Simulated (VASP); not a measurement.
# Sc (P6_3/mmc) in VASP: single point with r2SCAN

Aim: the single point of Sc with r2SCAN.

Everything below comes from runs of VASP 6.6.1. Logs are shortened: lines on timing, memory, paths and dates and some standing lists are left out, and cuts for length are marked.

### 1 The cell of the first run

Symmetry: P6_3/mmc, No. 194, hexagonal system. Conventional cell: a = 3.331 Å, b = 3.331 Å, c = 5.192 Å, α = 90.00°, β = 90.00°, γ = 120.00°. Within 4.3 Å of Sc (site symmetry -6m2) lie 12 Sc at 3.23 to 3.33 Å.

### 2 Single point, r2SCAN

POSCAR

```
Sc
1.0
    3.3310756522      0.0000000029      0.0000000000
   -1.6655378286      2.8847961353      0.0000000000
    0.0000000000      0.0000000000      5.1921257774
Sc
2
Direct
    0.3333333333      0.6666666667      0.2500000000
    0.6666666667      0.3333333333      0.7500000000
```

INCAR.step1

```
PREC = Accurate ; ENCUT = 550
ISMEAR = 0 ; SIGMA = 0.1
LREAL = F ; LASPH = T
NELM = 120 ; NBANDS = 18
GGA = PE ; ALGO = Normal
EDIFF = 1E-5 ; LWAVE = T
LCHARG = F ; GGA_COMPAT = F
```

INCAR.step2

```
PREC = Accurate ; ENCUT = 550
EDIFF = 1E-6 ; ISMEAR = 0
SIGMA = 0.1 ; LREAL = F
LASPH = T ; NELM = 120
ALGO = Normal ; ISIF = 2
LWAVE = F ; LCHARG = T
METAGGA = R2SCAN ; LMIXTAU = T
LELF = T ; LVHAR = T
NBANDS = 18 ; ISTART = 1
GGA_COMPAT = F
```

KPOINTS

```
Automatic mesh
0
Gamma
  15 15 8
```

Potentials or basis: VASP PAW PBE potentials, release 64 (Sc_sv).

Command:

```sh
> cat potpaw_PBE.64/Sc_sv/POTCAR > POTCAR
> cp INCAR.step1 INCAR
> mpirun -np 1 vasp_std > vasp.out
> cp INCAR.step2 INCAR
> mpirun -np 1 vasp_std > vasp.out
```

OUTCAR:

```text
PREC = Accurate
   ENCUT = 550
   EDIFF = 1E-6
   ISMEAR = 0
   LREAL = F
   LASPH = T
   NELM = 120
   ISIF = 2
   METAGGA = R2SCAN
   ISTART = 1

 ion  position               nearest neighbor table
   1  0.333  0.667  0.250-   2 3.23   2 3.23   2 3.23   2 3.23   2 3.23   2 3.23
   2  0.667  0.333  0.750-   1 3.23   1 3.23   1 3.23   1 3.23   1 3.23   1 3.23

  LATTYP: Found a hexagonal cell.
 ALAT       =     3.3310756522
 C/A-ratio  =     1.5586934431

  Lattice vectors:

 A1 = (   3.3310756522,   0.0000000029,   0.0000000000)
 A2 = (  -1.6655378286,   2.8847961353,   0.0000000000)
 A3 = (   0.0000000000,   0.0000000000,   5.1921257774)

Analysis of symmetry for initial positions (statically):
=====================================================================
 Subroutine PRICEL returns:
 Original cell was already a primitive cell.

 Routine SETGRP: Setting up the symmetry group for a
 hexagonal supercell.

 Subroutine GETGRP returns: Found 24 space group operations
 (whereof 12 operations were pure point group operations)
 out of a pool of 24 trial point group operations.

The static configuration has the point symmetry D_3d.
 The point group associated with its full space group is D_6h.

Analysis of symmetry for dynamics (positions and initial velocities):
=====================================================================
 Subroutine PRICEL returns:
 Original cell was already a primitive cell.

 Routine SETGRP: Setting up the symmetry group for a
 hexagonal supercell.

 Subroutine GETGRP returns: Found 24 space group operations
 (whereof 12 operations were pure point group operations)
 out of a pool of 24 trial point group operations.

The dynamic configuration has the point symmetry D_3d.
 The point group associated with its full space group is D_6h.

 Subroutine INISYM returns: Found 24 space group operations
 (whereof 12 operations are pure point group operations),
 and found     1 'primitive' translations

----------------------------------------------------------------------------------------

                                     Primitive cell

  volume of cell :      49.8936

  direct lattice vectors                    reciprocal lattice vectors
     3.331075652  0.000000003  0.000000000     0.300203329  0.173322473  0.000000000
    -1.665537829  2.884796135  0.000000000    -0.000000000  0.346644946  0.000000000
     0.000000000  0.000000000  5.192125777     0.000000000  0.000000000  0.192599340

  length of vectors
     3.331075652  3.331075652  5.192125777     0.346644946  0.346644946  0.192599340

  position of ions in fractional coordinates (direct lattice)
     0.333333333  0.666666667  0.250000000
     0.666666667  0.333333333  0.750000000

  ion indices of the primitive-cell ions
   primitive index   ion index
                 1           1
                 2           2

----------------------------------------------------------------------------------------

 KPOINTS: Automatic mesh

Automatic generation of k-mesh.
 Grid dimensions read from file:
 generate k-points for:   15   15    8

 Generating k-lattice:

  Cartesian coordinates                     Fractional coordinates (reciprocal lattice)
     0.020013555  0.011554832  0.000000000     0.066666667  0.000000000  0.000000000
    -0.000000000  0.023109663  0.000000000     0.000000000  0.066666667  0.000000000
     0.000000000  0.000000000  0.024074918     0.000000000  0.000000000  0.125000000

  Length of vectors
     0.023109663  0.023109663  0.024074918

  Shift w.r.t. Gamma in fractional coordinates (k-lattice)
     0.000000000  0.000000000  0.000000000

 Subroutine IBZKPT returns following result:
 ===========================================

 Found    135 irreducible k-points:

 Following reciprocal coordinates:
            Coordinates               Weight
  0.000000  0.000000  0.000000      1.000000
  0.066667  0.000000  0.000000      6.000000
  0.133333  0.000000  0.000000      6.000000
  0.200000  0.000000  0.000000      6.000000
  0.266667  0.000000  0.000000      6.000000
  0.333333  0.000000  0.000000      6.000000
[... 16 lines left out ...]
  0.333333  0.200000  0.000000     12.000000
  0.400000  0.200000  0.000000      6.000000
 [... further k-points ...]
   k-points           NKPTS =    135   k-points in BZ     NKDIM =    135   number of bands    NBANDS=     18
   number of dos      NEDOS =    301   number of ions     NIONS =      2
   total plane-waves  NPLWV =  31360
   dimension x,y,z NGX =    28 NGY =   28 NGZ =   40
   dimension x,y,z NGXF=    56 NGYF=   56 NGZF=   80
   ions per type =               2
   NGX,Y,Z   is equivalent  to a cutoff of  13.97, 13.97, 12.81 a.u.
   NGXF,Y,Z  is equivalent  to a cutoff of  27.95, 27.95, 25.62 a.u.
 SYSTEM =  unknown system
   PREC   = accura    normal or accurate (medium, high low for compatibility)
   ISTART =      1    job   : 0-new  1-cont  2-samecut
   ICHARG =      0    charge: 1-file 2-atom 10-const
   ISPIN  =      1    spin polarized calculation?
   LNONCOLLINEAR =      F non collinear calculations
   LSORBIT =      F    spin-orbit coupling
   LASPH  =      T    aspherical Exc in radial PAW
   ENCUT  =  550.0 eV  40.42 Ry    6.36 a.u.   6.37  6.37  9.93*2*pi/ulx,y,z
   NELM   =    120;   NELMIN=  2; NELMDL=  0     # of ELM steps
   EDIFF  = 0.1E-05   stopping-criterion for ELM
   LREAL  =      F    real-space projection
   EDIFFG = 0.1E-04   stopping-criterion for IOM
   NSW    =      0    number of steps for IOM
   IBRION =     -1    ionic relax: 0-MD 1-quasi-New 2-CG
   NFREE  =      0    steps in history (QN), initial steepest desc. (CG)
   ISIF   =      2    stress and relaxation
   ISYM   =      2    0-nonsym 1-usesym 2-fastsym
   POTIM  = 0.5000    time-step for ionic-motion
   TEBEG  =    0.0;   TEEND  =   0.0 temperature during run
   PSTRESS=    0.0 pullay stress
   NELECT =      22.0000    total number of electrons
   NUPDOWN=      -1.0000    fix difference up-down
   EMIN   =  10.00;   EMAX   =-10.00  energy-range for DOS
   EFERMI =   0.00;   METHOD = LEGACY
   ISMEAR =     0;   SIGMA  =   0.10  broadening in eV -4-tet -1-fermi 0-gaus
   EFERMI_NEDOS =   21; number of points for ismear=-14 and -15
   IALGO  =     38    algorithm
   IMIX   =      4    mixing-type and parameters
     AMIX     =   0.40;   BMIX     =  1.00
     AMIX_MAG =   1.60;   BMIX_MAG =  1.00
  volume/ion in A,a.u.               =      24.95       168.35
  Fermi-wavevector in a.u.,A,eV,Ry     =   1.246046  2.354686 21.124826  1.552631
  Thomas-Fermi vector in A             =   2.380241
   LORBIT       =      0    0 simple, 1 ext, 2 COOP (PROOUT), +10 PAW based schemes
   METAGGA = R2SCAN    functional components
   LHFCALC =     F    Hartree Fock is set to
   AEXX    =    0.0000 exact exchange contribution
   IVDW    =     0    specifies the selected vdW correction
   LEPSILON=     F    determine dielectric tensor
   LRPA    =     F    only Hartree local field effects (RPA)
 non-spin polarized calculation
 Gauss-broadening in eV      SIGMA  =   0.10
  energy-cutoff  :      550.00
  volume of cell :       49.89
 maximum number of plane-waves:      1484
 NGX is ok and might be reduce to    28

 number of electron      21.9999996 magnetization

 Free energy of the ion-electron system (eV)
  ---------------------------------------------------
  ext. energy  EPLUGINS =         0.00000000
  ---------------------------------------------------
  free energy    TOTEN  =       -22.72114970 eV

  energy without entropy =      -22.70035700  energy(sigma->0) =      -22.71075335

 E-fermi :   3.6476     XC(G=0): -10.5528

 val. band max:        3.6458510095   @ k =   0.2000   0.2000   0.1250
 cond. band min:       3.6545169230   @ k =   0.4000   0.1333   0.3750
 fundamental gap:      0.0086659135
 Fermi energy:         3.6475741995

 k-point     1 :       0.0000    0.0000    0.0000
  band No.  band energies     occupation
      1     -47.9011      2.00000
      2     -47.8307      2.00000
      3     -25.7598      2.00000
      4     -25.4106      2.00000
      5     -25.4106      2.00000
      6     -25.3453      2.00000
[... 10 lines left out ...]
     17       6.2128      0.00000
     18       6.2128      0.00000

 k-point     2 :       0.0667    0.0000    0.0000
  band No.  band energies     occupation
      1     -47.8990      2.00000
      2     -47.8300      2.00000
      3     -25.7540      2.00000
      4     -25.4217      2.00000
      5     -25.4145      2.00000
      6     -25.3570      2.00000
[... 10 lines left out ...]
     17       6.1265      0.00000
     18       6.1488      0.00000

 k-point     3 :       0.1333    0.0000    0.0000
  band No.  band energies     occupation
      1     -47.8931      2.00000
      2     -47.8281      2.00000
      3     -25.7369      2.00000
      4     -25.4534      2.00000
      5     -25.4252      2.00000
      6     -25.3898      2.00000
[... 10 lines left out ...]
     17       6.0764      0.00000
     18       6.1665      0.00000

 k-point     4 :       0.2000    0.0000    0.0000
  band No.  band energies     occupation
      1     -47.8840      2.00000
      2     -47.8256      2.00000
      3     -25.7102      2.00000
      4     -25.5005      2.00000
      5     -25.4406      2.00000
      6     -25.4371      2.00000
[... 375 lines left out ...]
      4     -25.5940      2.00000
      5     -25.5802      2.00000
      6     -25.4967      2.00000
[... 10 lines left out ...]
     17       7.5264      0.00000
     18       7.8126      0.00000

 k-point    23 :       0.3333    0.2000    0.0000
  band No.  band energies     occupation
      1     -47.8418      2.00000
      2     -47.8230      2.00000
      3     -25.6395      2.00000
      4     -25.5790      2.00000
      5     -25.5619      2.00000
      6     -25.5238      2.00000
[... 10 lines left out ...]
     17       7.6972      0.00000
     18       7.8060      0.00000

 k-point    24 :       0.4000    0.2000    0.0000
  band No.  band energies     occupation
      1     -47.8384      2.00000
      2     -47.8242      2.00000
      3     -25.6482      2.00000
      4     -25.5743      2.00000
      5     -25.5463      2.00000
      6     -25.5378      2.00000
[... 10 lines left out ...]
     17       7.6828      0.00000
     18       7.8052      0.00000

 [... further k-points ...]

------------------------ aborting loop because EDIFF is reached ----------------------------------------

  FORCE on cell =-STRESS in cart. coord.  units (eV):
  Direction    XX          YY          ZZ          XY          YZ          ZX
  --------------------------------------------------------------------------------------
  -------------------------------------------------------------------------------------
  Total        0.0367502      0.0367502      0.0396758      0.0000000      0.0000000     -0.0000000
  in kB        1.1801176      1.1801176      1.2740656      0.0000000      0.0000000     -0.0000000
  external PRESSURE =       1.2114336 kB  Pullay stress =       0.0000000 kB

 VOLUME and BASIS-vectors are now :
 -----------------------------------------------------------------------------
  energy-cutoff  :      550.00
  volume of cell :       49.89
      direct lattice vectors                 reciprocal lattice vectors
     3.331075652  0.000000003  0.000000000     0.300203329  0.173322473  0.000000000
    -1.665537829  2.884796135  0.000000000    -0.000000000  0.346644946  0.000000000
     0.000000000  0.000000000  5.192125777     0.000000000  0.000000000  0.192599340

 POSITION                                       TOTAL-FORCE (eV/Angst)
 -----------------------------------------------------------------------------------
     -0.00000      1.92320      1.29803         0.000000      0.000000      0.000000
      1.66554      0.96160      3.89409        -0.000000     -0.000000      0.000000
 -----------------------------------------------------------------------------------
    total drift:                                0.000000     -0.000000      0.000000

  FREE ENERGIE OF THE ION-ELECTRON SYSTEM (eV)
  ---------------------------------------------------
  free  energy   TOTEN  =       -22.7211497024 eV

  energy  without entropy=      -22.7003569959  energy(sigma->0) =      -22.71075335
```

It took 6.9 min on 1 thread of Intel Xeon (Emerald Rapids), shared host; peak memory 0.25 GiB.

What came out:

```
Free energy            : -22.7211 eV
Pressure               : 0.1 GPa
Band gap on the k mesh : zero (bands 11 and 12 overlap by 1.58 eV)
```

Levels at points of the mesh, in eV from the Fermi level:
| k point | band 7 | band 8 | band 9 | band 10 | band 11 | band 12 | band 13 | band 14 | band 15 | band 16 |
| --- | --- | --- | --- | --- | --- | --- | --- | --- | --- | --- |
| (0.00, 0.00, 0.00) | -28.99 | -28.97 | -5.48 | -1.68 | 0.44 | 1.79 | 1.79 | 2.06 | 2.27 | 2.27 |
| (0.00, 0.00, 0.50) | -29.03 | -29.03 | -3.86 | -3.86 | 1.09 | 1.09 | 1.71 | 1.71 | 1.71 | 1.71 |

Caveat: the PAW data sets were made with another functional, which shifts forces and pressure a little.
